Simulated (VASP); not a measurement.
# In2Ge2O7: single point with HSE06

The system is In2Ge2O7.

```
CELL_PARAMETERS angstrom
3.35279 -4.41104 -0.01110
3.35279 4.41104 -0.01110
-1.05492 0.00000 4.82974
ATOMIC_POSITIONS crystal
In 0.30716 0.69284 0.50000
In 0.69284 0.30716 0.50000
Ge 0.23359 0.23359 0.90709
Ge 0.76641 0.76641 0.09291
O 0.00000 0.00000 0.00000
O 0.40845 0.40845 0.22699
O 0.59155 0.59155 0.77301
O 0.40524 0.07460 0.71165
O 0.92540 0.59476 0.28835
O 0.59476 0.92540 0.28835
O 0.07460 0.40524 0.71165
```

```json
{
  "Program": "VASP 6.6.1",
  "Task": "single point",
  "Functional": "HSE06",
  "Potentials or basis": "VASP PAW PBE potentials, release 64 (In_d, Ge_d, O)",
  "Cutoff": "520 eV",
  "k mesh": "2 × 2 × 2",
  "Occupations": "fermi-dirac, width 0.02 eV",
  "Spin": "no spin polarisation",
  "Dipole correction": "no",
  "Grid for exact exchange (PRECFOCK)": "Fast",
  "Further INCAR settings": "ALGO = Normal; EDIFF = 1e-07; NBANDS = 59",
  "Share of exact exchange": "0.25",
  "Screening parameter": "0.2079 1/Å"
}
```

The pressure is -0.6 GPa. The largest force is 0.129 eV/Å and the band gap on the k mesh is 3.88 eV.

Forces in eV/Å, atoms in the order of the input:
```
In   0.000 -0.018  0.000
In   0.000  0.018  0.000
Ge  -0.036  0.000  0.022
Ge   0.036  0.000 -0.022
O    0.000  0.000  0.000
O   -0.053  0.000 -0.118
O    0.053  0.000  0.118
O   -0.058  0.103  0.015
O    0.058  0.103 -0.015
O    0.058 -0.103 -0.015
O   -0.058 -0.103  0.015
```

Stress tensor (GPa, compression positive):
```
-0.93  0.00  0.00
 0.00 -0.50  0.00
 0.00  0.00 -0.40
```

Levels at points of the mesh, in eV from the valence-band top:
```tsv
k point	band 44	band 45	band 46	band 47	band 48	band 49	band 50	band 51	band 52	band 53
(0.00, 0.00, 0.00)	-0.54	-0.51	-0.40	-0.38	0.00	3.88	8.61	9.48	9.55	9.91
(0.50, 0.00, 0.00)	-0.81	-0.58	-0.45	-0.28	-0.12	6.51	6.91	8.96	9.41	9.99
(0.50, 0.50, 0.00)	-0.72	-0.63	-0.55	-0.27	-0.24	7.19	7.66	8.29	8.65	10.35
(0.00, 0.00, 0.50)	-0.58	-0.54	-0.29	-0.17	-0.03	6.31	7.35	8.88	9.15	10.40
(0.50, 0.00, 0.50)	-0.56	-0.51	-0.42	-0.35	-0.26	7.16	7.22	8.11	9.20	9.62
(0.50, 0.50, 0.50)	-0.82	-0.80	-0.46	-0.28	-0.17	6.72	7.19	8.02	10.17	10.25
```

Wall time 19 min on 1 thread of Intel(R) Xeon(R) Processor (Emerald Rapids), on a shared host, peak memory 0.42 GiB.

Caveat: the k points lie up to 0.65 Å⁻¹ apart; the PAW data sets were made with another functional, which shifts forces and pressure a little; spin-orbit coupling is left out, which moves the levels of the heavy elements.
